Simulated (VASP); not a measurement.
# CoPdO2 (R-3m) in VASP: further runs, part 2 of 2

VASP 6.6.1.

### 3 Single point, PBE

This run uses another cell than the first one, of 10.34 Å³/atom.

Input file INCAR:

```
SYSTEM = CoPdO2
PREC = Accurate ; ENCUT = 520
EDIFF = 1E-6 ; ISMEAR = 0
SIGMA = 0.1 ; LREAL = .FALSE.
LASPH = .TRUE. ; NELM = 80
ALGO = Normal ; ISIF = 2
LWAVE = .FALSE. ; LCHARG = .FALSE.
GGA = PE ; NBANDS = 24
```

Input file KPOINTS:

```
Automatic mesh
0
G
  18 18 18
  0 0 0
```

Input file POSCAR:

```
CoPdO2
1.0
    1.4197148585      0.8196727557      5.9255041873
   -1.4197148585      0.8196727557      5.9255041873
    0.0000000000     -1.6393455114      5.9255041873
Co Pd O
1 1 2
Direct
    0.5000000000      0.5000000000      0.5000000000
    0.0000000000      0.0000000000      0.0000000000
    0.1125864336      0.1125864336      0.1125864336
    0.8874135664      0.8874135664      0.8874135664
```

Potentials or basis: VASP PAW PBE potentials, release 64 (Co, Pd, O).

Run with:

```bash
cat potpaw_PBE.64/Co/POTCAR potpaw_PBE.64/Pd/POTCAR potpaw_PBE.64/O/POTCAR > POTCAR
mpirun -np 1 vasp_std > vasp.out
```

OUTCAR:

```text
SYSTEM = CoPdO2
   PREC = Accurate
   ENCUT = 520
   EDIFF = 1E-6
   ISMEAR = 0
   LREAL = .FALSE.
   LASPH = .TRUE.
   NELM = 80
   ISIF = 2
   GGA = PE

 ion  position               nearest neighbor table
   1  0.500  0.500  0.500-   3 1.90   4 1.90   3 1.90   3 1.90   4 1.90   4 1.90
   2  0.000  0.000  0.000-   3 2.00   4 2.00
   3  0.113  0.113  0.113-   1 1.90   1 1.90   1 1.90   2 2.00
   4  0.887  0.887  0.887-   1 1.90   1 1.90   1 1.90   2 2.00

  LATTYP: Found a trigonal (rhomboedric) cell.
 ALAT       =     6.1480934914
 COS(alpha) =     0.8933523415

  Lattice vectors:

 A1 = (   1.4197148585,   0.8196727557,   5.9255041873)
 A2 = (  -1.4197148585,   0.8196727557,   5.9255041873)
 A3 = (   0.0000000000,  -1.6393455114,   5.9255041873)

Analysis of symmetry for initial positions (statically):
=====================================================================
 Subroutine PRICEL returns:
 Original cell was already a primitive cell.

 Routine SETGRP: Setting up the symmetry group for a
 trigonal (rhombohedral) supercell.

 Subroutine GETGRP returns: Found 12 space group operations
 (whereof 12 operations were pure point group operations)
 out of a pool of 12 trial point group operations.

The static configuration has the point symmetry D_3d.

Analysis of symmetry for dynamics (positions and initial velocities):
=====================================================================
 Subroutine PRICEL returns:
 Original cell was already a primitive cell.

 Routine SETGRP: Setting up the symmetry group for a
 trigonal (rhombohedral) supercell.

 Subroutine GETGRP returns: Found 12 space group operations
 (whereof 12 operations were pure point group operations)
 out of a pool of 12 trial point group operations.

The dynamic configuration has the point symmetry D_3d.

[... 119 lines left out ...]
   IALGO  =     38    algorithm
   IMIX   =      4    mixing-type and parameters
     AMIX     =   0.40;   BMIX     =  1.00
     AMIX_MAG =   1.60;   BMIX_MAG =  1.00
  volume/ion in A,a.u.               =      10.34        69.80
  Fermi-wavevector in a.u.,A,eV,Ry     =   1.486926  2.809883 30.081783  2.210949
  Thomas-Fermi vector in A             =   2.600151
   LORBIT       =      0    0 simple, 1 ext, 2 COOP (PROOUT), +10 PAW based schemes
   GGA     = PE    functional components
   LHFCALC =     F    Hartree Fock is set to
   AEXX    =    0.0000 exact exchange contribution
   IVDW    =     0    specifies the selected vdW correction
   LEPSILON=     F    determine dielectric tensor
   LRPA    =     F    only Hartree local field effects (RPA)
 non-spin polarized calculation
 Gauss-broadening in eV      SIGMA  =   0.10
  energy-cutoff  :      520.00
  volume of cell :       41.37
 maximum number of plane-waves:      1133
 NGX is ok and might be reduce to    48

 number of electron      31.0000003 magnetization

 Free energy of the ion-electron system (eV)
  ---------------------------------------------------
  ext. energy  EPLUGINS =         0.00000000
  ---------------------------------------------------
  free energy    TOTEN  =       -25.59296988 eV

  energy without entropy =      -25.58874326  energy(sigma->0) =      -25.59085657

 E-fermi :   7.7672     XC(G=0): -12.4419

 val. band max:        7.7630428983   @ k =  -0.4444   0.1667   0.1667
 cond. band min:       7.7686118697   @ k =  -0.3889   0.2222   0.2222
 fundamental gap:      0.0055689713
 Fermi energy:         7.7672139700

 k-point     1 :       0.0000    0.0000    0.0000
  band No.  band energies     occupation
      1     -13.1843      2.00000
      2     -11.2901      2.00000
      3      -0.7516      2.00000
      4       1.6987      2.00000
      5       1.6987      2.00000
      6       2.7411      2.00000
[... 637 lines left out ...]
     23      22.0729      0.00000
     24      22.4925      0.00000

 [... further k-points ...]

------------------------ aborting loop because EDIFF is reached ----------------------------------------

  FORCE on cell =-STRESS in cart. coord.  units (eV):
  Direction    XX          YY          ZZ          XY          YZ          ZX
  --------------------------------------------------------------------------------------
  -------------------------------------------------------------------------------------
  Total        1.0206287      1.0206287      0.9893931      0.0000000     -0.0000000      0.0000000
  in kB       39.5239361     39.5239361     38.3143315      0.0000000     -0.0000000      0.0000000
  external PRESSURE =      39.1207346 kB  Pullay stress =       0.0000000 kB

 VOLUME and BASIS-vectors are now :
 -----------------------------------------------------------------------------
  energy-cutoff  :      520.00
  volume of cell :       41.37
      direct lattice vectors                 reciprocal lattice vectors
     1.419714858  0.819672756  5.925504187     0.352183396  0.203333178  0.056254004
    -1.419714858  0.819672756  5.925504187    -0.352183396  0.203333178  0.056254004
     0.000000000 -1.639345511  5.925504187     0.000000000 -0.406666357  0.056254004

 POSITION                                       TOTAL-FORCE (eV/Angst)
 -----------------------------------------------------------------------------------
      0.00000      0.00000      8.88826        -0.000000     -0.000000     -0.000000
      0.00000      0.00000      0.00000         0.000000     -0.000000     -0.000000
      0.00000      0.00000      2.00139         0.000000      0.000000     -0.052768
      0.00000      0.00000     15.77512         0.000000     -0.000000      0.052768
 -----------------------------------------------------------------------------------
    total drift:                               -0.000000     -0.000000      0.000000

  FREE ENERGIE OF THE ION-ELECTRON SYSTEM (eV)
  ---------------------------------------------------
  free  energy   TOTEN  =       -25.5929698802 eV

  energy  without entropy=      -25.5887432626  energy(sigma->0) =      -25.59085657
```

OSZICAR:

```text
N       E                     dE             d eps       ncg     rms          rms(c)
DAV:   1     0.240090525079E+03    0.24009E+03   -0.14817E+04 27976   0.142E+03
DAV:   2    -0.133661703620E+02   -0.25346E+03   -0.22714E+03 30256   0.341E+02
DAV:   3    -0.306902739955E+02   -0.17324E+02   -0.16894E+02 34104   0.101E+02
[... 11 lines left out ...]
DAV:  15    -0.255930452220E+02    0.13281E-03   -0.16905E-04 41848   0.138E-01    0.112E-01
DAV:  16    -0.255930001616E+02    0.45060E-04   -0.22374E-05 41776   0.674E-02    0.702E-02
DAV:  17    -0.255929744842E+02    0.25677E-04   -0.28119E-05 42512   0.662E-02    0.287E-02
DAV:  18    -0.255929707787E+02    0.37055E-05   -0.65891E-06 39528   0.296E-02    0.126E-02
DAV:  19    -0.255929698802E+02    0.89846E-06   -0.10641E-06 23568   0.158E-02
   1 F= -.25592970E+02 E0= -.25590857E+02  d E =-.422662E-02
```

stdout:

```text
POSCAR found type information on POSCAR CoPdO
 POSCAR found :  3 types and       4 ions
 scaLAPACK will be used
 LDA part: xc-table for (Slater+PW92), standard interpolation
 POSCAR, INCAR and KPOINTS ok, starting setup
 FFT: planning ... GRIDC
 FFT: planning ... GRID_SOFT
 FFT: planning ... GRID
 WAVECAR not read
 entering main loop
```

Wall time 19 min (1 thread of Intel Xeon 6975P-C (Granite Rapids), shared host); peak memory 0.81 GiB.

Results:

| Property | Result |
| --- | --- |
| Free energy | -25.5930 eV |
| Pressure | 3.9 GPa |
| Largest force | 0.053 eV/Å |
| Band gap on the k mesh | zero (an odd number of electrons rules out a gap without spin polarisation) |

Forces in eV/Å, atoms in the order of the input:
```
Co   0.000  0.000  0.000
Pd   0.000  0.000  0.000
O    0.000  0.000 -0.053
O    0.000  0.000  0.053
```

Caveat: the cell stands under pressure; an odd number of electrons without spin polarisation forces a metal; a magnetic or distorted state may lie lower; the run has no spin polarisation; semilocal functionals often make such compounds metallic where correlation or magnetic order opens a gap, which also shifts bond lengths. With open d or f shells a metallic result of PBE can be an artefact of self-interaction; +U or a hybrid may open a gap.

### 4 Single point, PBE

This run uses another cell than the first one, of 10.49 Å³/atom.

Input file INCAR:

```
ALGO     = Normal         # electronic algorithm
EDIFF    = 1E-6           # SCF threshold, eV
ENCUT    = 520            # plane-wave cutoff, eV
GGA      = PE             # functional
ISIF     = 2              # what is computed and relaxed
ISMEAR   = 0              # smearing method
LASPH    = True           # aspherical terms in the spheres
LCHARG   = True           # write CHGCAR
LELF     = True           # ELF
LREAL    = False          # projectors in reciprocal space
LVHAR    = True         
LWAVE    = False          # write WAVECAR
NBANDS   = 24             # bands
NELM     = 60             # most SCF steps
PREC     = Accurate       # precision mode
SIGMA    = 0.1            # smearing width, eV
```

Input file KPOINTS:

```
k-points
0
Gamma
  18 18 18
```

Input file POSCAR:

```
CoPdO2
1.0
    1.4280520728      0.8244862487      5.9399887370
   -1.4280520728      0.8244862487      5.9399887370
    0.0000000000     -1.6489724973      5.9399887370
Co Pd O
1 1 2
Direct
    0.5000000000      0.5000000000      0.5000000000
    0.0000000000      0.0000000000      0.0000000000
    0.1127883392      0.1127883392      0.1127883392
    0.8872116608      0.8872116608      0.8872116608
```

Run with:

```bash
cat potpaw_PBE.64/Co/POTCAR potpaw_PBE.64/Pd/POTCAR potpaw_PBE.64/O/POTCAR > POTCAR
mpirun -np 1 vasp_std > vasp.out
```

Run time: 27 min. Hardware: 1 thread of Intel Xeon 6975P-C (Granite Rapids), shared host; peak memory 0.79 GiB.

The run converged. Its results:

| Item | Value |
| --- | --- |
| Free energy | -25.6023 eV |
| Pressure | 1.0 GPa |
| Largest force | 0.059 eV/Å |
| Band gap on the k mesh | zero (an odd number of electrons rules out a gap without spin polarisation) |

Forces on the atoms (eV/Å):
```
Co   0.000  0.000  0.000
Pd   0.000  0.000  0.000
O    0.000  0.000 -0.059
O    0.000  0.000  0.059
```

Stress tensor (GPa, compression positive):
```
1.02 0.00 0.00
0.00 1.02 0.00
0.00 0.00 0.86
```

Levels at points of the mesh, in eV from the Fermi level:
```
           k point  band 13  band 14  band 15  band 16  band 17  band 18  band 19  band 20
(0.00, 0.00, 0.00)    -1.66    -1.41    -1.41    -0.94     2.09     2.09     2.90     6.46
(0.50, 0.00, 0.00)    -1.00    -0.74    -0.31     0.80     1.31     1.67     3.54     8.26
(0.50, 0.50, 0.00)    -1.00    -0.81    -0.31     0.16     1.98     2.05     3.56     8.98
(0.50, 0.50, 0.50)    -1.55    -0.74    -0.74    -0.49     1.80     1.80     4.09     5.31
```

Caveat: an odd number of electrons without spin polarisation forces a metal; a magnetic or distorted state may lie lower; the run has no spin polarisation; semilocal functionals often make such compounds metallic where correlation or magnetic order opens a gap, which also shifts bond lengths. With open d or f shells a metallic result of PBE can be an artefact of self-interaction; +U or a hybrid may open a gap.

### 5 Overview

```csv
cell,gap on the mesh (eV),pressure (GPa),largest force (eV/Å)
"a = 6.108 Å, angles 26.5°, 4 atoms, atomic positions A",none,12.0,0.05
"a = 6.148 Å, angles 26.7°, 4 atoms, atomic positions B",none,3.9,0.05
"a = 6.165 Å, angles 26.8°, 4 atoms, atomic positions C",none,1.0,0.06
```

Alike in all rows: task single point; level PBE; potentials or basis VASP PAW PBE potentials, release 64 (Co, Pd, O); no spin polarisation; k mesh 18 × 18 × 18; cutoff (eV) 520; smearing gaussian 0.1 eV.

Caveats: an odd number of electrons without spin polarisation forces a metal; a magnetic or distorted state may lie lower; the run has no spin polarisation; semilocal functionals often make such compounds metallic where correlation or magnetic order opens a gap, which also shifts bond lengths; the cell stands under pressure (at least some runs).

Total energies depend on the potentials used, so only differences within one code and one set of settings carry meaning.

The gap in the log of VASP goes by the Fermi energy; the results here count the filled bands.